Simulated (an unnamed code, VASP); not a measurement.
## Two plane-wave programs on Pb

```xyz
1
Lattice="-1.9797 1.9797 1.9797 1.9797 -1.9797 1.9797 1.9797 1.9797 -1.9797" Properties=species:S:1:pos:R:3 pbc="T T T"
Pb    0.0000    0.0000    0.0000
```

Alike in both runs: task relaxation of cell and atoms; functional r2SCAN; k mesh 20 × 20 × 20; occupations gaussian, width 0.1 eV; no spin polarisation.

|  | VASP | unnamed code |
| --- | --- | --- |
| version | VASP 6.6.1 | unnamed code |
| potentials or method | VASP PAW PBE potentials, release 64 (Pb_d) | scalar-relativistic, plane waves, PAW |
| plane-wave cutoff (eV) | 600 | 500 |
| valence electrons in the cell | 14 | 14 |

```tsv
	VASP	unnamed code	unnamed code less VASP
gap on the k mesh at the Fermi level, each at its own relaxed structure (eV)	none	none	-
relaxed volume (Å³/atom)	31.03	31.03	0.000
relaxed length of the cell vector where the two differ most in proportion (Å)	3.429	3.429	0.0000
```

VASP's potentials were made for PBE, not for r2SCAN. A gap of «none» marks a metal or a gap that the smearing closes.

Spin-orbit coupling is off throughout. Noted on VASP's run: the relaxation stopped at its first step, so nothing moved.
